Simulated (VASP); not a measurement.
# Al2O3 (P1) in VASP: further runs, part 2 of 2

VASP 6.6.1. The steps go on from the part before.

**3. Single point, PBE**

INCAR

```
SYSTEM = Al2O3
ALGO = Normal
EDIFF = 1E-6
ENCUT = 520
GGA = PE
ISIF = 2
ISMEAR = -1
LASPH = .TRUE.
LCHARG = .FALSE.
LREAL = Auto
LWAVE = .FALSE.
NBANDS = 64
NELM = 100
PREC = Accurate
SIGMA = 0.36
```

KPOINTS

```
k-points
0
G
  3 3 3
  0 0 0
```

POSCAR

```
Al2O3
1.0
   -2.4885170000     -1.4367460000      9.0592210000
    2.4885170000     -1.4367460000      9.0592210000
    0.0000000000      2.8734920000      9.0592210000
Al O
8 12
Direct
    0.2062708730      0.4650997257      0.3367293252
    0.3780271352      0.5240176991      0.4477511361
    0.0802529658      0.3354250221      0.0973462555
   -0.0708377938      0.1611075777      0.1188431188
    0.6780108383      0.9867087495      0.8305501490
    0.8518821329      1.0214208581      0.9316401713
    0.5521474714      0.8056719601      0.7120053360
    0.5042470509      0.6849972728      0.5537311484
    0.8699643596      0.7137267289      0.0469678832
    0.4425566407      0.3826012536      0.7361573667
    0.0826162972      1.0877530915      0.4346361631
    0.5768648287      1.0064379439      0.3170372235
    0.8155877447      0.4211761333      0.6273257606
    0.2151375205      0.7558611723      0.8801759281
    0.2321429986      0.1881007035      0.6736693396
   -0.0776807502      0.7810636345      0.4479854287
    0.5617788583      0.4980059365      0.0698597960
    0.0480553778      0.4820889810      0.7951241162
    0.3963397221      0.9098182316      0.0961259733
    0.7518879698      0.2292875616      0.4045948345
```

Potentials or basis: VASP PAW PBE potentials, release 64 (Al, O).

Run with:

```console
cat potpaw_PBE.64/Al/POTCAR potpaw_PBE.64/O/POTCAR > POTCAR
mpirun -np 1 vasp_std > vasp.out
```

OUTCAR:

```text
SYSTEM = Al2O3
   EDIFF = 1E-6
   ENCUT = 520
   GGA = PE
   ISIF = 2
   ISMEAR = -1
   LASPH = .TRUE.
   LREAL = Auto
   NELM = 100
   PREC = Accurate

 ion  position               nearest neighbor table
   1  0.206  0.465  0.337-  15 1.71  17 1.90  16 2.00  13 2.14  12 2.28  14 2.36   7 2.84   7 2.96
                             7 2.98   2 3.11   6 3.26   4 3.27
   2  0.378  0.524  0.448-  18 1.71  20 1.71  19 1.90  10 2.19  17 2.44  16 2.54   5 2.86   4 2.88
                             3 2.97   1 3.11   5 3.18   3 3.19   4 3.23   4 3.35
   3  0.080  0.335  0.097-  11 1.68   9 1.85  10 1.86  20 1.98  18 2.04  19 2.11   5 2.61   4 2.80
                             5 2.86   2 2.97   2 3.19   5 3.19
   4  0.929  0.161  0.119-  16 1.84  17 1.90  18 1.95  20 1.97  15 2.15  19 2.53   3 2.80   2 2.88
                             7 3.03   7 3.15   2 3.23   7 3.24   1 3.27   2 3.35
   5  0.678  0.987  0.831-  19 1.61  10 1.75   9 1.84  20 1.99  11 2.24   3 2.61   6 2.83   2 2.86
                             3 2.86   2 3.18   3 3.19
   6  0.852  0.021  0.932-  14 1.65  13 1.85  12 1.87   9 1.93  11 2.62   5 2.83   8 2.83   8 2.96
                             8 3.00   1 3.26
   7  0.552  0.806  0.712-  17 1.74  16 1.76  15 1.77  12 2.16  14 2.35  13 2.47   1 2.84   1 2.96
                             8 2.97   1 2.98   4 3.03   4 3.15   4 3.24
   8  0.504  0.685  0.554-  13 1.81  14 1.82  12 1.99  10 2.04   9 2.41  11 2.42   6 2.83   6 2.96
                             7 2.97   6 3.00
   9  0.870  0.714  0.047-   5 1.84   3 1.85   6 1.93   8 2.41
  10  0.443  0.383  0.736-   5 1.75   3 1.86   8 2.04   2 2.19
  11  0.083  0.088  0.435-   3 1.68   5 2.24   8 2.42   6 2.62
  12  0.577  0.006  0.317-   6 1.87   8 1.99   7 2.16   1 2.28
  13  0.816  0.421  0.627-   8 1.81   6 1.85   1 2.14   7 2.47
  14  0.215  0.756  0.880-   6 1.65   8 1.82   7 2.35   1 2.36
  15  0.232  0.188  0.674-   1 1.71   7 1.77   4 2.15
  16  0.922  0.781  0.448-   7 1.76   4 1.84   1 2.00   2 2.54
  17  0.562  0.498  0.070-   7 1.74   4 1.90   1 1.90   2 2.44
  18  0.048  0.482  0.795-   2 1.71   4 1.95   3 2.04
  19  0.396  0.910  0.096-   5 1.61   2 1.90   3 2.11   4 2.53
  20  0.752  0.229  0.405-   2 1.71   4 1.97   3 1.98   5 1.99

  LATTYP: Found a trigonal (rhomboedric) cell.
 ALAT       =     9.5040223619
 COS(alpha) =     0.8628814103

  Lattice vectors:

 A1 = (  -2.4885170000,  -1.4367460000,   9.0592210000)
 A2 = (   2.4885170000,  -1.4367460000,   9.0592210000)
 A3 = (   0.0000000000,   2.8734920000,   9.0592210000)

Analysis of symmetry for initial positions (statically):
=====================================================================
 Subroutine PRICEL returns:
 Original cell was already a primitive cell.

 Routine SETGRP: Setting up the symmetry group for a
 trigonal (rhombohedral) supercell.

 Subroutine GETGRP returns: Found  1 space group operations
 (whereof  1 operations were pure point group operations)
 out of a pool of 12 trial point group operations.

The static configuration has the point symmetry C_1 .

Analysis of symmetry for dynamics (positions and initial velocities):
=====================================================================
 Subroutine PRICEL returns:
 Original cell was already a primitive cell.

 Routine SETGRP: Setting up the symmetry group for a
 trigonal (rhombohedral) supercell.

 Subroutine GETGRP returns: Found  1 space group operations
 (whereof  1 operations were pure point group operations)
 out of a pool of 12 trial point group operations.

The dynamic configuration has the point symmetry C_1 .

 Subroutine INISYM returns: Found  1 space group operations
 (whereof  1 operations are pure point group operations),
 and found     1 'primitive' translations
[... 104 lines left out ...]
   total plane-waves  NPLWV = 373248
   dimension x,y,z NGX =    72 NGY =   72 NGZ =   72
   dimension x,y,z NGXF=   144 NGYF=  144 NGZF=  144
   ions per type =               8  12
   NGX,Y,Z   is equivalent  to a cutoff of  12.59, 12.59, 12.59 a.u.
   NGXF,Y,Z  is equivalent  to a cutoff of  25.19, 25.19, 25.19 a.u.
 SYSTEM =  Al2O3
   PREC   = accura    normal or accurate (medium, high low for compatibility)
   ISTART =      0    job   : 0-new  1-cont  2-samecut
   ICHARG =      2    charge: 1-file 2-atom 10-const
   ISPIN  =      1    spin polarized calculation?
   LNONCOLLINEAR =      F non collinear calculations
   LSORBIT =      F    spin-orbit coupling
   LASPH  =      T    aspherical Exc in radial PAW
   ENCUT  =  520.0 eV  38.22 Ry    6.18 a.u.  17.67 17.67 17.67*2*pi/ulx,y,z
   NELM   =    100;   NELMIN=  2; NELMDL= -5     # of ELM steps
   EDIFF  = 0.1E-05   stopping-criterion for ELM
   LREAL  =      T    real-space projection
   EDIFFG = 0.1E-04   stopping-criterion for IOM
   NSW    =      0    number of steps for IOM
   IBRION =     -1    ionic relax: 0-MD 1-quasi-New 2-CG
   NFREE  =      0    steps in history (QN), initial steepest desc. (CG)
   ISIF   =      2    stress and relaxation
   ISYM   =      2    0-nonsym 1-usesym 2-fastsym
   POTIM  = 0.5000    time-step for ionic-motion
   TEBEG  =    0.0;   TEEND  =   0.0 temperature during run
   PSTRESS=    0.0 pullay stress
   NELECT =      96.0000    total number of electrons
   NUPDOWN=      -1.0000    fix difference up-down
   EMIN   =  10.00;   EMAX   =-10.00  energy-range for DOS
   EFERMI =   0.00;   METHOD = LEGACY
   ISMEAR =    -1;   SIGMA  =   0.36  broadening in eV -4-tet -1-fermi 0-gaus
   EFERMI_NEDOS =   21; number of points for ismear=-14 and -15
   IALGO  =     38    algorithm
   IMIX   =      4    mixing-type and parameters
     AMIX     =   0.40;   BMIX     =  1.00
     AMIX_MAG =   1.60;   BMIX_MAG =  1.00
  volume/ion in A,a.u.               =       9.72        65.57
  Fermi-wavevector in a.u.,A,eV,Ry     =   1.294129  2.445550 22.786638  1.674771
  Thomas-Fermi vector in A             =   2.425732
   LORBIT       =      0    0 simple, 1 ext, 2 COOP (PROOUT), +10 PAW based schemes
   GGA     = PE    functional components
   LHFCALC =     F    Hartree Fock is set to
   AEXX    =    0.0000 exact exchange contribution
   IVDW    =     0    specifies the selected vdW correction
   LEPSILON=     F    determine dielectric tensor
   LRPA    =     F    only Hartree local field effects (RPA)
 non-spin polarized calculation
  energy-cutoff  :      520.00
  volume of cell :      194.34
 maximum number of plane-waves:      5247
 NGX is ok and might be reduce to    72
   NGX = 35   NGY = 35   NGZ = 35

 number of electron      96.0000000 magnetization

 Free energy of the ion-electron system (eV)
  ---------------------------------------------------
  ext. energy  EPLUGINS =         0.00000000
  ---------------------------------------------------
  free energy    TOTEN  =      -139.07629780 eV

  energy without entropy =     -138.99068472  energy(sigma->0) =     -139.03349126

 E-fermi :   7.8719     XC(G=0): -10.9917

 val. band max:        6.1748852242   @ k =   0.3333   0.3333   0.0000
 cond. band min:       8.4672607411   @ k =   0.0000   0.0000   0.0000
 fundamental gap:      2.2923755169
 Fermi energy:         7.8719335935

 k-point     1 :       0.0000    0.0000    0.0000
  band No.  band energies     occupation
      1     -14.0861      2.00000
      2     -13.4264      2.00000
      3     -12.8144      2.00000
      4     -12.4917      2.00000
      5     -12.1537      2.00000
      6     -11.9535      2.00000
[... 871 lines left out ...]
     59      14.5197      0.00000
     60      14.6501      0.00000
 [bands above 60 left out]

------------------------ aborting loop because EDIFF is reached ----------------------------------------

  FORCE on cell =-STRESS in cart. coord.  units (eV):
  Direction    XX          YY          ZZ          XY          YZ          ZX
  --------------------------------------------------------------------------------------
  -------------------------------------------------------------------------------------
  Total       15.0133432     -2.8627460      1.2991756      5.8118767     -0.6570774     -5.6022295
  in kB      123.7728191    -23.6010154     10.7106477     47.9142019     -5.4170691    -46.1858310
  external PRESSURE =      36.9608171 kB  Pullay stress =       0.0000000 kB

 VOLUME and BASIS-vectors are now :
 -----------------------------------------------------------------------------
  energy-cutoff  :      520.00
  volume of cell :      194.34
      direct lattice vectors                 reciprocal lattice vectors
    -2.488517000 -1.436746000  9.059221000    -0.200922879 -0.116002875  0.036794922
     2.488517000 -1.436746000  9.059221000     0.200922879 -0.116002875  0.036794922
     0.000000000  2.873492000  9.059221000     0.000000000  0.232005750  0.036794922

 POSITION                                       TOTAL-FORCE (eV/Angst)
 -----------------------------------------------------------------------------------
      0.64410      0.00300      9.13260         0.144085      0.241737     -2.233037
      0.36330     -0.00940     12.22810         2.126251     -1.445267      0.918988
      0.63500     -0.31750      4.64760         0.452702     -0.517976     -0.616527
     -1.91132     -1.22495     10.95362         0.722454     -2.046193      0.781844
      0.76820     -0.00520     22.60520        -3.486852     -5.637812      1.885096
     -2.06662      1.42235     16.35138         2.206388     -0.072803     -0.231852
[... 12 lines left out ...]
      1.27780     -1.60040     12.70360         0.671987      4.405266     -4.147929
     -1.30050     -0.24710     12.55400        -1.254265     -1.008628     -3.337990
 -----------------------------------------------------------------------------------
    total drift:                                0.001244      0.006290      0.004042

  FREE ENERGIE OF THE ION-ELECTRON SYSTEM (eV)
  ---------------------------------------------------
  free  energy   TOTEN  =      -139.0762978001 eV

  energy  without entropy=     -138.9906847219  energy(sigma->0) =     -139.03349126
```

Wall time 11 min (1 thread of AMD EPYC 9R45 (Zen 5), shared host); peak memory 0.7 GiB.

Results:

```
Free energy            : -139.0763 eV
Pressure               : 3.7 GPa
Largest force          : 6.892 eV/Å
Band gap on the k mesh : 2.29 eV (least direct gap 2.32 eV)
```

Forces on the atoms (eV/Å):
```
Al   0.144  0.242 -2.233
Al   2.126 -1.445  0.919
Al   0.453 -0.518 -0.617
Al   0.722 -2.046  0.782
Al  -3.487 -5.638  1.885
Al   2.206 -0.073 -0.232
Al   0.522 -1.471 -2.969
Al   1.141 -0.249 -0.956
O    2.943  1.333 -0.532
O    1.753 -0.121  3.095
O   -2.614  3.012  3.127
O    0.518 -1.413 -1.636
O   -0.932 -0.023  0.439
O   -3.810  0.703  3.507
O   -1.895  3.336  1.948
O    0.051 -3.786 -1.724
O    0.417  1.795 -0.213
O    0.323  2.967  2.896
O    0.672  4.405 -4.148
O   -1.254 -1.009 -3.338
```

Stress tensor (GPa, compression positive):
```
12.38  4.79 -4.62
 4.79 -2.36 -0.54
-4.62 -0.54  1.07
```

Caveat: the k points lie up to 0.49 Å⁻¹ apart; an odd mesh through Γ misses points on the zone boundary, where band edges can lie; forces of over 1 eV/Å act on the atoms, so gaps and moduli don't describe the material at rest.

**4. Single point, PBE**

INCAR

```
ALGO = Normal ; EDIFF = 1E-6
ENCUT = 520 ; GGA = PE
ISIF = 2 ; ISMEAR = -1
LASPH = True ; LCHARG = False
LREAL = Auto ; LWAVE = False
NBANDS = 64 ; NELM = 80
PREC = Accurate ; SIGMA = 0.36
```

KPOINTS

```
k-points
0
Gamma
  3 3 3
```

POSCAR

```
Al2O3
1.0
   -2.4885170000     -1.4367460000      9.0592210000
    2.4885170000     -1.4367460000      9.0592210000
    0.0000000000      2.8734920000      9.0592210000
Al O
8 12
Direct
    0.1283855999      0.4963959450      0.3646964688
    0.3549120251      0.6450044778      0.3974001096
    0.1390238506      0.3515198874      0.0676830676
   -0.0293747213      0.1807102410      0.0675243580
    0.7931073601      0.9812113594      0.7009051436
    0.8262570621      1.0553091442      0.9089055131
    0.6081553485      0.7868963416      0.6926885251
    0.3927646947      0.7726696743      0.6078086063
    0.8297163997      0.6772963038      0.0824065192
    0.4853785351      0.3540955260      0.7368424897
    0.0921310335      1.0320884459      0.5084816105
    0.3942803311      1.1881266259      0.2600031133
    0.8098321450      0.4269133223      0.6053224102
    0.1785838010      0.7355822060      0.9495152080
    0.1432257321      0.2590376795      0.6784255351
   -0.1109388916      0.9087045346      0.2981343246
    0.4844583039      0.5335638555      0.1027806117
   -0.0219193125      0.6864945741      0.6513767391
    0.3671233606      0.9664361240      0.0269658851
    0.7609424619      0.3220465251      0.2831328903
```

Run with:

```console
cat potpaw_PBE.64/Al/POTCAR potpaw_PBE.64/O/POTCAR > POTCAR
mpirun -np 1 vasp_std > vasp.out
```

Wall time 11 min (1 thread of AMD EPYC 9R45 (Zen 5), shared host); peak memory 0.7 GiB.

It converged, with:

| Item | Value |
| --- | --- |
| Free energy | -136.4477 eV |
| Pressure | 2.6 GPa |
| Largest force | 7.615 eV/Å |
| Band gap on the k mesh | 2.05 eV |

Forces in eV/Å, atoms in the order of the input:
```
Al  -1.068 -6.116 -2.881
Al  -3.319 -1.193 -1.199
Al  -3.370  4.104 -1.248
Al   1.028 -3.010 -0.776
Al   1.635  1.597 -1.258
Al   2.280  2.183  0.405
Al   1.845  1.649  1.346
Al  -2.819 -4.908 -1.767
O    6.145 -1.646  1.879
O    0.565 -1.266  0.156
O   -0.986 -0.158 -2.573
O   -5.102  0.079 -0.862
O    3.851 -1.154  1.028
O    2.708  1.470  0.735
O   -3.460  5.200  4.356
O   -0.655  3.398 -2.943
O   -0.373 -2.149 -0.394
O   -0.612  0.272  2.773
O    1.827 -0.765  1.077
O   -0.121  2.414  2.146
```

Stress tensor (GPa, compression positive):
```
 0.44  2.82  3.27
 2.82  6.58 -0.22
 3.27 -0.22  0.66
```

Levels at points of the mesh, in eV from the valence-band top:
```tsv
k point	band 44	band 45	band 46	band 47	band 48	band 49	band 50	band 51	band 52	band 53
(0.00, 0.00, 0.00)	-0.87	-0.71	-0.35	-0.25	0.00	2.05	4.13	4.72	6.15	6.33
```

Caveat: the k points lie up to 0.49 Å⁻¹ apart; forces of over 1 eV/Å act on the atoms, so gaps and moduli don't describe the material at rest.

**5. Summary**

```tsv
cell	gap on the mesh (eV)	pressure (GPa)	largest force (eV/Å)
as given, atomic positions A	1.67	4.7	9.56
as given, atomic positions B	2.29	3.7	6.89
as given, atomic positions C	2.05	2.6	7.61
```

Alike in all rows: task single point; level PBE; potentials or basis VASP PAW PBE potentials, release 64 (Al, O); no spin polarisation; k mesh 3 × 3 × 3; cutoff (eV) 520; smearing fermi-dirac 0.36 eV.

Caveats: all runs use coarse meshes; forces of over 1 eV/Å act on the atoms, so gaps and moduli don't describe the material at rest; an odd mesh through Γ misses points on the zone boundary, where band edges can lie (at least some runs).

Total energies depend on the potentials used, so only differences within one code and one set of settings carry meaning.
